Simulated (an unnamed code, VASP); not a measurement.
**Two plane-wave programs on Hf4S9**

INCAR

```
SYSTEM = Hf4S9
ALGO = Normal
EDIFF = 1E-6
EDIFFG = -0.02
ENCUT = 520
GGA = PE
IBRION = 2
ISIF = 2
ISMEAR = 0
IVDW = 12
KPAR = 2
LASPH = .True.
LCHARG = .False.
LREAL = .False.
LWAVE = .False.
NELM = 100
NSW = 80
PREC = Accurate
SIGMA = 0.02
```

File KPOINTS:

```
k-points
0
Gamma
  3 3 3
  0 0 0
```

Contents of POSCAR:

```
Hf4S9
1.0
    3.6058628313      0.0000000000     -5.7703876582
    3.6058628313      0.0000000000      5.7703876582
   -3.6058628313     -6.2455376290      0.0000000000
Hf S
4 9
Direct
    0.5000000000      0.5000000000      0.0000000000
    1.0000000000      0.0000000000      0.0000000000
    0.5000000000      0.5000000000      0.5000000000
    1.0000000000      0.0000000000      0.5000000000
    0.7928636758      0.5404696575      0.3333333333
    0.2928636758      0.0404696575      0.3333333333
    0.7928636758      0.5404696575      0.8333333333
    0.2928636758      0.0404696575      0.8333333333
    0.7071363242      0.9595303425      0.1666666667
    0.2071363242      0.4595303425      0.1666666667
    0.7071363242      0.9595303425      0.6666666667
    0.2071363242      0.4595303425      0.6666666667
    0.7513628408      0.2445003536     -0.0100580596
```

Input for the unnamed code:

```yaml
crystal:
  lattice:
    - [3.6058628313, 0.0, -5.7703876582]
    - [3.6058628313, 0.0, 5.7703876582]
    - [-3.6058628313, -6.245537629, 0.0]
  atoms:
    - { symbol: Hf, position: [0.5, 0.5, 0.0] }
    - { symbol: Hf, position: [1.0, 0.0, 0.0] }
    - { symbol: Hf, position: [0.5, 0.5, 0.5] }
    - { symbol: Hf, position: [1.0, 0.0, 0.5] }
    - { symbol: S, position: [0.7928636758, 0.5404696575, 0.3333333333] }
    - { symbol: S, position: [0.2928636758, 0.0404696575, 0.3333333333] }
    - { symbol: S, position: [0.7928636758, 0.5404696575, 0.8333333333] }
    - { symbol: S, position: [0.2928636758, 0.0404696575, 0.8333333333] }
    - { symbol: S, position: [0.7071363242, 0.9595303425, 0.1666666667] }
    - { symbol: S, position: [0.2071363242, 0.4595303425, 0.1666666667] }
    - { symbol: S, position: [0.7071363242, 0.9595303425, 0.6666666667] }
    - { symbol: S, position: [0.2071363242, 0.4595303425, 0.6666666667] }
    - { symbol: S, position: [0.7513628408, 0.2445003536, -0.0100580596] }
basis:
  ecutwfc: 420
  xc_grid: 2
kpoints:
  mp_grid: { grid: [3, 3, 3], shift: [0.0, 0.0, 0.0] }
hamiltonian:
  xc: pbe
  dispersion: d3bj
scf:
  occupations: { method: gaussian, width: 0.02 }
output:
  forces: true
  stress: false
  eigenvalues: true
  write_density: true
  write_potential: true
  elf: true
  volumetric_format: npy
relax:
  adjacent_minimum: "off"
  f_tol: 0.02
  max_steps: 60
```

Alike in both runs: task relaxation of the atoms; functional PBE; dispersion D3(BJ); k mesh 3 × 3 × 3; occupations gaussian, width 0.02 eV; no spin polarisation.

|  | VASP | unnamed code |
| --- | --- | --- |
| version | VASP 6.6.1 | unnamed code |
| potentials or method | VASP PAW PBE potentials, release 64 (Hf_pv, S) | scalar-relativistic, plane waves, PAW |
| plane-wave cutoff (eV) | 520 | 420 |
| valence electrons in the cell | 94 | 158 |

The unnamed code gave:

```
gap on the k mesh at the Fermi level, each at its own relaxed structure (eV) : 0.47
```

**Question.** Estimate VASP's values.

**Answer.** gap on the k mesh at the Fermi level, each at its own relaxed structure (eV): 0.45.

VASP's potentials hold 94 valence electrons a cell and the unnamed code's 158, so a difference there can come from the potentials and not from the codes.

Neither program's run includes spin-orbit coupling.

How long it took:

|  | unnamed code | VASP |
| --- | --- | --- |
| wall time | 144 s | not given |
| run on | 4 threads | 2 cores (one MPI rank each) |
| processor | Intel Xeon 6975P-C (Granite Rapids) | Intel Xeon Platinum 8259CL (Skylake/Cascade Lake) |
| launch command | `dft run input.yaml --threads 4 --pin off --max-ram 10240MiB --backend cpu --events-out ev --progress --plain --runs-dir out` | `mpirun -np 2 vasp_std > vasp.out` |

Each run was timed once on a host shared with other jobs, which can slow it. The unnamed code's time covers its whole relaxation, of 28 steps. The unnamed code was a development build. These times show the scale of the cost.
